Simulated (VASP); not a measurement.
# Cu (Fm-3m) in VASP: single point with PBEsol

Aim: the single point of Cu with PBEsol.

Program: VASP 6.6.1. These are calculated values, not measurements. Logs are shortened: lines on timing, memory, paths and dates and some standing lists are left out, and cuts for length are marked.

## 1. The cell of the first run

It takes space group Fm-3m (No. 225, cubic). The conventional cell has a = 3.563 Å, b = 3.563 Å, c = 3.563 Å, α = 90.00°, β = 90.00°, γ = 90.00°. Cu (site symmetry m-3m) has 12 Cu at 2.52 Å within 3.3 Å.

## 2. Single point, PBEsol

File INCAR:

```
PREC = Accurate
ENCUT = 600
EDIFF = 1E-6
ISMEAR = 0
SIGMA = 0.1
LREAL = False
LASPH = True
NELM = 120
ALGO = Normal
ISIF = 2
LWAVE = False
LCHARG = False
GGA = PS
NBANDS = 12
GGA_COMPAT = False
```

File KPOINTS:

```
Automatic mesh
0
Gamma
  20 20 20
```

File POSCAR:

```
Cu
1.0
    0.0000000000      1.7816070899      1.7816070899
    1.7816070899      0.0000000000      1.7816070899
    1.7816070899      1.7816070899      0.0000000000
Cu
1
Direct
    0.0000000000      0.0000000000      0.0000000000
```

Potentials or basis: VASP PAW PBE potentials, release 64 (Cu).

On the command line:

```sh
cat potpaw_PBE.64/Cu/POTCAR > POTCAR
mpirun -np 1 vasp_std > vasp.out
```

OUTCAR:

```text
PREC = Accurate
   ENCUT = 600
   EDIFF = 1E-6
   ISMEAR = 0
   LREAL = False
   LASPH = True
   NELM = 120
   ISIF = 2
   GGA = PS

 ion  position               nearest neighbor table
   1  0.000  0.000  0.000-

  LATTYP: Found a face centered cubic cell.
 ALAT       =     3.5632141798

  Lattice vectors:

 A1 = (   0.0000000000,   1.7816070899,   1.7816070899)
 A2 = (   1.7816070899,   0.0000000000,   1.7816070899)
 A3 = (   1.7816070899,   1.7816070899,   0.0000000000)

Analysis of symmetry for initial positions (statically):
=====================================================================
 Subroutine PRICEL returns:
 Original cell was already a primitive cell.

 Routine SETGRP: Setting up the symmetry group for a
 face centered cubic supercell.

 Subroutine GETGRP returns: Found 48 space group operations
 (whereof 48 operations were pure point group operations)
 out of a pool of 48 trial point group operations.

The static configuration has the point symmetry O_h .

Analysis of symmetry for dynamics (positions and initial velocities):
=====================================================================
 Subroutine PRICEL returns:
 Original cell was already a primitive cell.

 Routine SETGRP: Setting up the symmetry group for a
 face centered cubic supercell.

 Subroutine GETGRP returns: Found 48 space group operations
 (whereof 48 operations were pure point group operations)
 out of a pool of 48 trial point group operations.

The dynamic configuration has the point symmetry O_h .

 Subroutine INISYM returns: Found 48 space group operations
 (whereof 48 operations are pure point group operations),
 and found     1 'primitive' translations

----------------------------------------------------------------------------------------

                                     Primitive cell

  volume of cell :      11.3101

  direct lattice vectors                    reciprocal lattice vectors
     0.000000000  1.781607090  1.781607090    -0.280645493  0.280645493  0.280645493
     1.781607090  0.000000000  1.781607090     0.280645493 -0.280645493  0.280645493
     1.781607090  1.781607090  0.000000000     0.280645493  0.280645493 -0.280645493

  length of vectors
     2.519572909  2.519572909  2.519572909     0.486092253  0.486092253  0.486092253

  position of ions in fractional coordinates (direct lattice)
     0.000000000  0.000000000  0.000000000

  ion indices of the primitive-cell ions
   primitive index   ion index
                 1           1

----------------------------------------------------------------------------------------

 KPOINTS: Automatic mesh

Automatic generation of k-mesh.
 Grid dimensions read from file:
 generate k-points for:   20   20   20

 Generating k-lattice:

  Cartesian coordinates                     Fractional coordinates (reciprocal lattice)
    -0.014032275  0.014032275  0.014032275     0.050000000  0.000000000  0.000000000
     0.014032275 -0.014032275  0.014032275     0.000000000  0.050000000  0.000000000
     0.014032275  0.014032275 -0.014032275     0.000000000  0.000000000  0.050000000

  Length of vectors
     0.024304613  0.024304613  0.024304613

  Shift w.r.t. Gamma in fractional coordinates (k-lattice)
     0.000000000  0.000000000  0.000000000

 Subroutine IBZKPT returns following result:
 ===========================================

 Found    256 irreducible k-points:

 Following reciprocal coordinates:
            Coordinates               Weight
  0.000000  0.000000  0.000000      1.000000
  0.050000  0.000000  0.000000      8.000000
  0.100000  0.000000  0.000000      8.000000
  0.150000  0.000000  0.000000      8.000000
  0.200000  0.000000  0.000000      8.000000
  0.250000  0.000000  0.000000      8.000000
[... 16 lines left out ...]
 -0.400000  0.050000  0.000000     24.000000
 -0.350000  0.050000  0.000000     24.000000
 [... further k-points ...]
   k-points           NKPTS =    256   k-points in BZ     NKDIM =    256   number of bands    NBANDS=     12
   number of dos      NEDOS =    301   number of ions     NIONS =      1
   total plane-waves  NPLWV =   8000
   dimension x,y,z NGX =    20 NGY =   20 NGZ =   20
   dimension x,y,z NGXF=    40 NGYF=   40 NGZF=   40
   ions per type =               1
   NGX,Y,Z   is equivalent  to a cutoff of  13.20, 13.20, 13.20 a.u.
   NGXF,Y,Z  is equivalent  to a cutoff of  26.39, 26.39, 26.39 a.u.
 SYSTEM =  unknown system
   PREC   = accura    normal or accurate (medium, high low for compatibility)
   ISTART =      0    job   : 0-new  1-cont  2-samecut
   ICHARG =      2    charge: 1-file 2-atom 10-const
   ISPIN  =      1    spin polarized calculation?
   LNONCOLLINEAR =      F non collinear calculations
   LSORBIT =      F    spin-orbit coupling
   LASPH  =      T    aspherical Exc in radial PAW
   ENCUT  =  600.0 eV  44.10 Ry    6.64 a.u.   5.03  5.03  5.03*2*pi/ulx,y,z
   NELM   =    120;   NELMIN=  2; NELMDL= -5     # of ELM steps
   EDIFF  = 0.1E-05   stopping-criterion for ELM
   LREAL  =      F    real-space projection
   EDIFFG = 0.1E-04   stopping-criterion for IOM
   NSW    =      0    number of steps for IOM
   IBRION =     -1    ionic relax: 0-MD 1-quasi-New 2-CG
   NFREE  =      0    steps in history (QN), initial steepest desc. (CG)
   ISIF   =      2    stress and relaxation
   ISYM   =      2    0-nonsym 1-usesym 2-fastsym
   POTIM  = 0.5000    time-step for ionic-motion
   TEBEG  =    0.0;   TEEND  =   0.0 temperature during run
   PSTRESS=    0.0 pullay stress
   NELECT =      11.0000    total number of electrons
   NUPDOWN=      -1.0000    fix difference up-down
   EMIN   =  10.00;   EMAX   =-10.00  energy-range for DOS
   EFERMI =   0.00;   METHOD = LEGACY
   ISMEAR =     0;   SIGMA  =   0.10  broadening in eV -4-tet -1-fermi 0-gaus
   EFERMI_NEDOS =   21; number of points for ismear=-14 and -15
   IALGO  =     38    algorithm
   IMIX   =      4    mixing-type and parameters
     AMIX     =   0.40;   BMIX     =  1.00
     AMIX_MAG =   1.60;   BMIX_MAG =  1.00
  volume/ion in A,a.u.               =      11.31        76.32
  Fermi-wavevector in a.u.,A,eV,Ry     =   1.621999  3.065133 35.795286  2.630879
  Thomas-Fermi vector in A             =   2.715683
   LORBIT       =      0    0 simple, 1 ext, 2 COOP (PROOUT), +10 PAW based schemes
   GGA     = PS    functional components
   LHFCALC =     F    Hartree Fock is set to
   AEXX    =    0.0000 exact exchange contribution
   IVDW    =     0    specifies the selected vdW correction
   LEPSILON=     F    determine dielectric tensor
   LRPA    =     F    only Hartree local field effects (RPA)
 non-spin polarized calculation
 Gauss-broadening in eV      SIGMA  =   0.10
  energy-cutoff  :      600.00
  volume of cell :       11.31
 maximum number of plane-waves:       388
   NGX =  9   NGY =  9   NGZ =  9

 number of electron      11.0000013 magnetization

 Free energy of the ion-electron system (eV)
  ---------------------------------------------------
  ext. energy  EPLUGINS =         0.00000000
  ---------------------------------------------------
  free energy    TOTEN  =        -4.31001355 eV

  energy without entropy =       -4.30872423  energy(sigma->0) =       -4.30936889

 E-fermi :   7.9125     XC(G=0): -13.1624

 val. band max:        7.8588460758   @ k =   0.4500   0.3000   0.0000
 cond. band min:       7.9172107879   @ k =   0.5000   0.2500   0.1000
 fundamental gap:      0.0583647121
 Fermi energy:         7.9124500574

 k-point     1 :       0.0000    0.0000    0.0000
  band No.  band energies     occupation
      1      -1.7773      2.00000
      2       4.7856      2.00000
      3       4.7856      2.00000
      4       4.7856      2.00000
      5       5.6755      2.00000
      6       5.6755      2.00000
      7      30.8755      0.00000
      8      33.8289      0.00000
      9      33.8289      0.00000
     10      33.8289      0.00000
     11      36.3479      0.00000
     12      36.3479      0.00000

 k-point     2 :       0.0500    0.0000    0.0000
  band No.  band energies     occupation
      1      -1.6832      2.00000
      2       4.7644      2.00000
      3       4.8043      2.00000
      4       4.8043      2.00000
      5       5.6679      2.00000
      6       5.6679      2.00000
      7      30.4200      0.00000
      8      32.5288      0.00000
      9      33.5188      0.00000
     10      33.5188      0.00000
     11      36.7872      0.00000
     12      36.7872      0.00000

 k-point     3 :       0.1000    0.0000    0.0000
  band No.  band energies     occupation
      1      -1.4036      2.00000
      2       4.7057      2.00000
      3       4.8544      2.00000
      4       4.8544      2.00000
      5       5.6507      2.00000
      6       5.6507      2.00000
      7      28.4736      0.00000
      8      31.7462      0.00000
      9      32.9192      0.00000
     10      32.9192      0.00000
     11      37.7367      0.00000
     12      37.7367      0.00000

 k-point     4 :       0.1500    0.0000    0.0000
  band No.  band energies     occupation
      1      -0.9470      2.00000
      2       4.6238      2.00000
      3       4.9163      2.00000
      4       4.9163      2.00000
      5       5.6422      2.00000
      6       5.6422      2.00000
      7      25.8855      0.00000
      8      31.4757      0.00000
      9      32.3208      0.00000
     10      32.3208      0.00000
     11      38.1865      0.00000
     12      38.6231      0.00000

 k-point     5 :       0.2000    0.0000    0.0000
  band No.  band energies     occupation
      1      -0.3318      2.00000
      2       4.5439      2.00000
      3       4.9577      2.00000
      4       4.9577      2.00000
      5       5.6723      2.00000
      6       5.6723      2.00000
      7      23.2647      0.00000
      8      31.1840      0.00000
      9      31.8040      0.00000
     10      31.8040      0.00000
     11      38.1964      0.00000
     12      38.2785      0.00000
[... 228 lines left out ...]
      1       2.6519      2.00000
      2       4.7178      2.00000
      3       4.7848      2.00000
      4       5.8742      2.00000
      5       6.2838      2.00000
      6       7.2062      2.00000
      7      12.0095      0.00000
      8      28.6534      0.00000
      9      29.8487      0.00000
     10      30.0302      0.00000
     11      34.4989      0.00000
     12      34.6935      0.00000

 k-point    22 :      -0.4500    0.0500    0.0000
  band No.  band energies     occupation
      1       2.6347      2.00000
      2       4.7263      2.00000
      3       4.7853      2.00000
      4       5.8502      2.00000
      5       6.2441      2.00000
      6       7.0927      2.00000
      7      12.2427      0.00000
      8      28.4091      0.00000
      9      29.9911      0.00000
     10      30.3609      0.00000
     11      34.1107      0.00000
     12      34.9566      0.00000

 k-point    23 :      -0.4000    0.0500    0.0000
  band No.  band energies     occupation
      1       2.4913      2.00000
      2       4.7608      2.00000
      3       4.8111      2.00000
      4       5.5104      2.00000
      5       6.1483      2.00000
      6       6.6078      2.00000
      7      13.5839      0.00000
      8      28.2447      0.00000
      9      30.1955      0.00000
     10      31.0289      0.00000
     11      33.9234      0.00000
     12      35.3453      0.00000

 k-point    24 :      -0.3500    0.0500    0.0000
  band No.  band energies     occupation
      1       2.1345      2.00000
      2       4.8151      2.00000
      3       4.8584      2.00000
      4       4.9634      2.00000
      5       6.0097      2.00000
      6       6.3048      2.00000
      7      15.4616      0.00000
      8      28.2016      0.00000
      9      30.5851      0.00000
     10      31.7805      0.00000
     11      33.9970      0.00000
     12      35.8113      0.00000

 [... further k-points ...]

------------------------ aborting loop because EDIFF is reached ----------------------------------------

  FORCE on cell =-STRESS in cart. coord.  units (eV):
  Direction    XX          YY          ZZ          XY          YZ          ZX
  --------------------------------------------------------------------------------------
  -------------------------------------------------------------------------------------
  Total        0.0606384      0.0606384      0.0606384      0.0000000      0.0000000      0.0000000
  in kB        8.5899912      8.5899912      8.5899912      0.0000000      0.0000000      0.0000000
  external PRESSURE =       8.5899912 kB  Pullay stress =       0.0000000 kB

 VOLUME and BASIS-vectors are now :
 -----------------------------------------------------------------------------
  energy-cutoff  :      600.00
  volume of cell :       11.31
      direct lattice vectors                 reciprocal lattice vectors
     0.000000000  1.781607090  1.781607090    -0.280645493  0.280645493  0.280645493
     1.781607090  0.000000000  1.781607090     0.280645493 -0.280645493  0.280645493
     1.781607090  1.781607090  0.000000000     0.280645493  0.280645493 -0.280645493

 POSITION                                       TOTAL-FORCE (eV/Angst)
 -----------------------------------------------------------------------------------
      0.00000      0.00000      0.00000        -0.000000      0.000000      0.000000
 -----------------------------------------------------------------------------------
    total drift:                                0.000000      0.000000      0.000000

  FREE ENERGIE OF THE ION-ELECTRON SYSTEM (eV)
  ---------------------------------------------------
  free  energy   TOTEN  =        -4.3100135480 eV

  energy  without entropy=       -4.3087242311  energy(sigma->0) =       -4.30936889
```

It took 52 s on 1 thread of Intel Xeon (Emerald Rapids), shared host; peak memory 0.15 GiB.

Results:

```yaml
Free_energy: -4.3100 eV
Pressure: 0.9 GPa
Band_gap_on_the_k_mesh: zero (an odd number of electrons rules out a gap without spin polarisation)
```

Levels at points of the mesh, in eV from the Fermi level:
```csv
k point,band 4,band 5,band 6,band 7,band 8,band 9
"(0.00, 0.00, 0.00)",-3.13,-2.24,-2.24,22.96,25.92,25.92
"(0.50, 0.00, 0.00)",-1.63,-1.63,-1.13,4.00,21.44,22.73
"(0.50, 0.50, 0.00)",-1.48,-1.48,1.46,7.44,13.41,13.41
```

Caveat: the PAW data sets were made with another functional, which shifts forces and pressure a little.

The gap in the log of VASP goes by the Fermi energy; the results here count the filled bands.